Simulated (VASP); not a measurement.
# CO2 (I-42d) in VASP: a series of runs

CO2 is run at these levels: PBEsol; tasks: single point.

Everything below comes from runs of VASP 6.6.1. Logs are shortened: lines on timing, memory, paths and dates and some standing lists are left out, and cuts for length are marked.

## Step 1: The cell of the first run

It takes space group I-42d (No. 122, tetragonal). Conventional cell: a = 3.865 Å, b = 3.865 Å, c = 5.917 Å, α = 90.00°, β = 90.00°, γ = 90.00°. C (site symmetry -4) has 4 O at 1.39 Å within 1.9 Å. Within 1.9 Å of O (site symmetry 2) lie 2 C at 1.39 Å.

## Step 2: Single point, PBEsol (7.37 Å³/atom)

File INCAR:

```
SYSTEM = CO2
  PREC = Accurate
  ENCUT = 1340
  EDIFF = 1E-6
  ISMEAR = 0
  SIGMA = 0.02
  LREAL = .False.
  LASPH = .True.
  NELM = 120
  ALGO = Normal
  ISIF = 2
  LWAVE = .False.
  LCHARG = .False.
  GGA = PS
  NBANDS = 25
  GGA_COMPAT = .False.
```

File KPOINTS:

```
Automatic mesh
0
Gamma
  8 8 8
  0 0 0
```

File POSCAR:

```
CO2
1.0
   -1.9325982731      1.9325982731      2.9586385295
    1.9325982731     -1.9325982731      2.9586385295
    1.9325982731      1.9325982731     -2.9586385295
C O
2 4
Direct
    0.7500000000      0.2500000000      0.5000000000
    0.0000000000      0.0000000000      0.0000000000
    0.7024846909      0.1250000000      0.0774846909
    0.0475153091      0.6250000000      0.9225153091
    0.3750000000      0.2975153091      0.4225153091
    0.8750000000      0.9524846909      0.5774846909
```

Potentials or basis: VASP PAW PBE potentials, release 64 (C_h, O_h).

Run with:

```
$ cat potpaw_PBE.64/C_h/POTCAR potpaw_PBE.64/O_h/POTCAR > POTCAR
$ mpirun -np 1 vasp_std > vasp.out
```

OUTCAR:

```text
SYSTEM = CO2
   PREC = Accurate
   ENCUT = 1340
   EDIFF = 1E-6
   ISMEAR = 0
   LREAL = .False.
   LASPH = .True.
   NELM = 120
   ISIF = 2
   GGA = PS

 ion  position               nearest neighbor table
   1  0.750  0.250  0.500-   4 1.39   3 1.39   5 1.39   6 1.39
   2  0.000  0.000  0.000-   5 1.39   4 1.39   3 1.39   6 1.39
   3  0.702  0.125  0.077-   1 1.39   2 1.39
   4  0.048  0.625  0.923-   1 1.39   2 1.39
   5  0.375  0.298  0.423-   2 1.39   1 1.39
   6  0.875  0.952  0.577-   1 1.39   2 1.39

  LATTYP: Found a body centered tetragonal cell.
 ALAT       =     3.8651965462
 C/A-ratio  =     1.5309123322

  Lattice vectors:

 A1 = (  -1.9325982731,   1.9325982731,   2.9586385295)
 A2 = (   1.9325982731,  -1.9325982731,   2.9586385295)
 A3 = (   1.9325982731,   1.9325982731,  -2.9586385295)

Analysis of symmetry for initial positions (statically):
=====================================================================
 Subroutine PRICEL returns:
 Original cell was already a primitive cell.

 Routine SETGRP: Setting up the symmetry group for a
 body centered tetragonal supercell.

 Subroutine GETGRP returns: Found  8 space group operations
 (whereof  4 operations were pure point group operations)
 out of a pool of 16 trial point group operations.

The static configuration has the point symmetry S_4 .
 The point group associated with its full space group is D_2d.

Analysis of symmetry for dynamics (positions and initial velocities):
=====================================================================
 Subroutine PRICEL returns:
 Original cell was already a primitive cell.

 Routine SETGRP: Setting up the symmetry group for a
 body centered tetragonal supercell.

 Subroutine GETGRP returns: Found  8 space group operations
 (whereof  4 operations were pure point group operations)
 out of a pool of 16 trial point group operations.

The dynamic configuration has the point symmetry S_4 .
 The point group associated with its full space group is D_2d.

 Subroutine INISYM returns: Found  8 space group operations
 (whereof  4 operations are pure point group operations),
 and found     1 'primitive' translations

----------------------------------------------------------------------------------------

                                     Primitive cell

  volume of cell :      44.2013

  direct lattice vectors                    reciprocal lattice vectors
    -1.932598273  1.932598273  2.958638529     0.000000000  0.258719056  0.168996650
     1.932598273 -1.932598273  2.958638529     0.258719056  0.000000000  0.168996650
     1.932598273  1.932598273 -2.958638529     0.258719056  0.258719056  0.000000000

  length of vectors
     4.027829952  4.027829952  4.027829952     0.309023328  0.309023328  0.365883997

  position of ions in fractional coordinates (direct lattice)
     0.750000000  0.250000000  0.500000000
     0.000000000  0.000000000  0.000000000
     0.702484691  0.125000000  0.077484691
     0.047515309  0.625000000  0.922515309
     0.375000000  0.297515309  0.422515309
     0.875000000  0.952484691  0.577484691

  ion indices of the primitive-cell ions
   primitive index   ion index
                 1           1
                 2           2
                 3           3
                 4           4
                 5           5
                 6           6

----------------------------------------------------------------------------------------

 KPOINTS: Automatic mesh

Automatic generation of k-mesh.
 Grid dimensions read from file:
 generate k-points for:    8    8    8

 Generating k-lattice:

  Cartesian coordinates                     Fractional coordinates (reciprocal lattice)
     0.000000000  0.032339882  0.021124581     0.125000000  0.000000000  0.000000000
     0.032339882  0.000000000  0.021124581     0.000000000  0.125000000  0.000000000
     0.032339882  0.032339882  0.000000000     0.000000000  0.000000000  0.125000000

  Length of vectors
     0.038627916  0.038627916  0.045735500

  Shift w.r.t. Gamma in fractional coordinates (k-lattice)
     0.000000000  0.000000000  0.000000000

 Subroutine IBZKPT returns following result:
 ===========================================

 Found     59 irreducible k-points:

 Following reciprocal coordinates:
            Coordinates               Weight
  0.000000  0.000000  0.000000      1.000000
  0.125000  0.000000  0.000000      8.000000
  0.250000  0.000000  0.000000      8.000000
  0.375000  0.000000  0.000000      8.000000
  0.500000  0.000000  0.000000      4.000000
  0.125000  0.125000  0.000000      8.000000
[... 16 lines left out ...]
  0.250000  0.125000  0.125000     16.000000
  0.375000  0.125000  0.125000      8.000000
 [... further k-points ...]
   k-points           NKPTS =     59   k-points in BZ     NKDIM =     59   number of bands    NBANDS=     25
   number of dos      NEDOS =    301   number of ions     NIONS =      6
   total plane-waves  NPLWV = 110592
   dimension x,y,z NGX =    48 NGY =   48 NGZ =   48
   dimension x,y,z NGXF=    96 NGYF=   96 NGZF=   96
   ions per type =               2   4
   NGX,Y,Z   is equivalent  to a cutoff of  19.81, 19.81, 19.81 a.u.
   NGXF,Y,Z  is equivalent  to a cutoff of  39.62, 39.62, 39.62 a.u.
 SYSTEM =  CO2
   PREC   = accura    normal or accurate (medium, high low for compatibility)
   ISTART =      0    job   : 0-new  1-cont  2-samecut
   ICHARG =      2    charge: 1-file 2-atom 10-const
   ISPIN  =      1    spin polarized calculation?
   LNONCOLLINEAR =      F non collinear calculations
   LSORBIT =      F    spin-orbit coupling
   LASPH  =      T    aspherical Exc in radial PAW
   ENCUT  = 1340.0 eV  98.49 Ry    9.92 a.u.  12.02 12.02 12.02*2*pi/ulx,y,z
   NELM   =    120;   NELMIN=  2; NELMDL= -5     # of ELM steps
   EDIFF  = 0.1E-05   stopping-criterion for ELM
   LREAL  =      F    real-space projection
   EDIFFG = 0.1E-04   stopping-criterion for IOM
   NSW    =      0    number of steps for IOM
   IBRION =     -1    ionic relax: 0-MD 1-quasi-New 2-CG
   NFREE  =      0    steps in history (QN), initial steepest desc. (CG)
   ISIF   =      2    stress and relaxation
   ISYM   =      2    0-nonsym 1-usesym 2-fastsym
   POTIM  = 0.5000    time-step for ionic-motion
   TEBEG  =    0.0;   TEEND  =   0.0 temperature during run
   PSTRESS=    0.0 pullay stress
   NELECT =      32.0000    total number of electrons
   NUPDOWN=      -1.0000    fix difference up-down
   EMIN   =  10.00;   EMAX   =-10.00  energy-range for DOS
   EFERMI =   0.00;   METHOD = LEGACY
   ISMEAR =     0;   SIGMA  =   0.02  broadening in eV -4-tet -1-fermi 0-gaus
   EFERMI_NEDOS =   21; number of points for ismear=-14 and -15
   IALGO  =     38    algorithm
   IMIX   =      4    mixing-type and parameters
     AMIX     =   0.40;   BMIX     =  1.00
     AMIX_MAG =   1.60;   BMIX_MAG =  1.00
  volume/ion in A,a.u.               =       7.37        49.71
  Fermi-wavevector in a.u.,A,eV,Ry     =   1.469986  2.777870 29.400260  2.160858
  Thomas-Fermi vector in A             =   2.585297
   LORBIT       =      0    0 simple, 1 ext, 2 COOP (PROOUT), +10 PAW based schemes
   GGA     = PS    functional components
   LHFCALC =     F    Hartree Fock is set to
   AEXX    =    0.0000 exact exchange contribution
   IVDW    =     0    specifies the selected vdW correction
   LEPSILON=     F    determine dielectric tensor
   LRPA    =     F    only Hartree local field effects (RPA)
 non-spin polarized calculation
 Gauss-broadening in eV      SIGMA  =   0.02
  energy-cutoff  :     1340.00
  volume of cell :       44.20
 maximum number of plane-waves:      4948
   NGX = 23   NGY = 23   NGZ = 23

 number of electron      32.0000000 magnetization

 Free energy of the ion-electron system (eV)
  ---------------------------------------------------
  ext. energy  EPLUGINS =         0.00000000
  ---------------------------------------------------
  free energy    TOTEN  =       -46.37092276 eV

  energy without entropy =      -46.37092276  energy(sigma->0) =      -46.37092276

 E-fermi :   3.9332     XC(G=0): -11.7573

 val. band max:        3.7472118040   @ k =   0.5000   0.0000   0.0000
 cond. band min:      11.3933848730   @ k =   0.0000   0.0000   0.0000
 fundamental gap:      7.6461730690
 Fermi energy:         3.9332402233

 k-point     1 :       0.0000    0.0000    0.0000
  band No.  band energies     occupation
      1     -20.6419      2.00000
      2     -15.2760      2.00000
      3     -15.2760      2.00000
      4     -14.5525      2.00000
      5     -10.8993      2.00000
      6      -6.1813      2.00000
[... 17 lines left out ...]
     24      19.0499      0.00000
     25      19.0499      0.00000

 k-point     2 :       0.1250    0.0000    0.0000
  band No.  band energies     occupation
      1     -20.5338      2.00000
      2     -15.5235      2.00000
      3     -15.3077      2.00000
      4     -14.7018      2.00000
      5     -10.5694      2.00000
      6      -6.1639      2.00000
[... 17 lines left out ...]
     24      19.0136      0.00000
     25      19.1960      0.00000

 k-point     3 :       0.2500    0.0000    0.0000
  band No.  band energies     occupation
      1     -20.2292      2.00000
      2     -16.2316      2.00000
      3     -15.3710      2.00000
      4     -14.8734      2.00000
      5      -9.9151      2.00000
      6      -6.1396      2.00000
[... 552 lines left out ...]
 k-point    23 :       0.2500    0.1250    0.1250
  band No.  band energies     occupation
      1     -19.5360      2.00000
      2     -17.3441      2.00000
      3     -15.5122      2.00000
      4     -15.0928      2.00000
      5      -8.9811      2.00000
      6      -6.7444      2.00000
[... 17 lines left out ...]
     24      18.5110      0.00000
     25      19.1491      0.00000

 k-point    24 :       0.3750    0.1250    0.1250
  band No.  band energies     occupation
      1     -19.2798      2.00000
      2     -17.6881      2.00000
      3     -15.5296      2.00000
      4     -15.1499      2.00000
      5      -8.7688      2.00000
      6      -6.7218      2.00000
[... 17 lines left out ...]
     24      18.3140      0.00000
     25      19.3144      0.00000

 [... further k-points ...]

------------------------ aborting loop because EDIFF is reached ----------------------------------------

  FORCE on cell =-STRESS in cart. coord.  units (eV):
  Direction    XX          YY          ZZ          XY          YZ          ZX
  --------------------------------------------------------------------------------------
  -------------------------------------------------------------------------------------
  Total        1.2791310      1.2791310      1.2483846      0.0000000      0.0000000      0.0000000
  in kB       46.3650272     46.3650272     45.2505541      0.0000000      0.0000000      0.0000000
  external PRESSURE =      45.9935362 kB  Pullay stress =       0.0000000 kB

 VOLUME and BASIS-vectors are now :
 -----------------------------------------------------------------------------
  energy-cutoff  :     1340.00
  volume of cell :       44.20
      direct lattice vectors                 reciprocal lattice vectors
    -1.932598273  1.932598273  2.958638529     0.000000000  0.258719056  0.168996650
     1.932598273 -1.932598273  2.958638529     0.258719056  0.000000000  0.168996650
     1.932598273  1.932598273 -2.958638529     0.258719056  0.258719056  0.000000000

 POSITION                                       TOTAL-FORCE (eV/Angst)
 -----------------------------------------------------------------------------------
      0.00000      1.93260      1.47932        -0.000000      0.000000      0.000000
      0.00000      0.00000      0.00000        -0.000000      0.000000      0.000000
     -0.96630      1.26579      2.21898        -0.000000     -0.027377     -0.000000
      2.89890      0.66681     -0.73966        -0.000000      0.027377     -0.000000
      0.66681      0.96630      0.73966         0.027377      0.000000     -0.000000
      1.26579      0.96630      3.69830        -0.027377      0.000000     -0.000000
 -----------------------------------------------------------------------------------
    total drift:                               -0.000000     -0.000000     -0.000000

  FREE ENERGIE OF THE ION-ELECTRON SYSTEM (eV)
  ---------------------------------------------------
  free  energy   TOTEN  =       -46.3709227582 eV

  energy  without entropy=      -46.3709227582  energy(sigma->0) =      -46.37092276
```

Wall time 2.9 min (1 thread of Intel Xeon Platinum 8559C (Emerald Rapids), shared host); peak memory 0.43 GiB.

Results:

| Quantity | Value |
| --- | --- |
| Free energy | -46.3709 eV |
| Pressure | 4.6 GPa |
| Largest force | 0.027 eV/Å |
| Band gap on the k mesh | 7.65 eV (least direct gap 8.03 eV) |

Forces in eV/Å, atoms in the order of the input:
```
C    0.000  0.000  0.000
C    0.000  0.000  0.000
O    0.000 -0.027  0.000
O    0.000  0.027  0.000
O    0.027  0.000  0.000
O   -0.027  0.000  0.000
```

Stress tensor (GPa, compression positive):
```
4.64 0.00 0.00
0.00 4.64 0.00
0.00 0.00 4.53
```

Caveat: the cell stands under pressure; the PAW data sets were made with another functional, which shifts forces and pressure a little.

## Step 3: Single point, PBEsol (6.68 Å³/atom)

This run uses another cell than the first one, of 6.68 Å³/atom.

File INCAR:

```
SYSTEM = CO2
ALGO = Normal ; EDIFF = 1E-6
ENCUT = 1340 ; GGA = PS
GGA_COMPAT = .FALSE. ; ISIF = 2
ISMEAR = 0 ; LASPH = .TRUE.
LCHARG = .FALSE. ; LREAL = .FALSE.
LWAVE = .FALSE. ; NBANDS = 25
NELM = 120 ; PREC = Accurate
SIGMA = 0.02
```

File KPOINTS:

```
k-points
0
G
  8 8 8
  0 0 0
```

File POSCAR:

```
CO2
1.0
   -1.8451658395      1.8451658395      2.9445250942
    1.8451658395     -1.8451658395      2.9445250942
    1.8451658395      1.8451658395     -2.9445250942
C O
2 4
Direct
    0.7500000000      0.2500000000      0.5000000000
    0.0000000000      0.0000000000      0.0000000000
    0.6855790382      0.1250000000      0.0605790382
    0.0644209618      0.6250000000      0.9394209618
    0.3750000000      0.3144209618      0.4394209618
    0.8750000000      0.9355790382      0.5605790382
```

Potentials or basis: VASP PAW PBE potentials, release 64 (C_h, O_h).

Run with:

```
$ cat potpaw_PBE.64/C_h/POTCAR potpaw_PBE.64/O_h/POTCAR > POTCAR
$ mpirun -np 1 vasp_std > vasp.out
```

It took 4.3 min on 1 thread of AMD EPYC 7R43 (Zen 3), shared host; peak memory 0.38 GiB.

Results (log left out):

| Property | Result |
| --- | --- |
| Free energy | -46.0252 eV |
| Pressure | 23.2 GPa |
| Largest force | 0.029 eV/Å |
| Band gap on the k mesh | 7.56 eV (least direct gap 7.82 eV) |

Forces in eV/Å, atoms in the order of the input:
```
C    0.000  0.000  0.000
C    0.000  0.000  0.000
O    0.000 -0.029  0.000
O    0.000  0.029  0.000
O    0.029  0.000  0.000
O   -0.029  0.000  0.000
```

Levels at points of the mesh, in eV from the valence-band top:
| k point | band 12 | band 13 | band 14 | band 15 | band 16 | band 17 | band 18 | band 19 | band 20 | band 21 |
| --- | --- | --- | --- | --- | --- | --- | --- | --- | --- | --- |
| (0.00, 0.00, 0.00) | -1.79 | -1.79 | -0.67 | -0.67 | -0.26 | 7.56 | 10.26 | 10.26 | 10.69 | 12.41 |
| (0.50, 0.00, 0.00) | -2.97 | -1.83 | -1.56 | -0.42 | -0.03 | 8.97 | 10.30 | 10.79 | 11.01 | 12.88 |
| (0.50, 0.50, 0.00) | -2.83 | -0.72 | -0.72 | -0.50 | -0.50 | 9.88 | 9.88 | 10.67 | 10.67 | 11.94 |
| (0.50, 0.50, 0.50) | -3.11 | -3.03 | -3.03 | -0.14 | -0.14 | 8.88 | 8.88 | 11.22 | 11.22 | 12.13 |

Caveat: the cell stands under pressure; the PAW data sets were made with another functional, which shifts forces and pressure a little. A k mesh can miss the band edges.

(Part 1 of 2 ends here.)
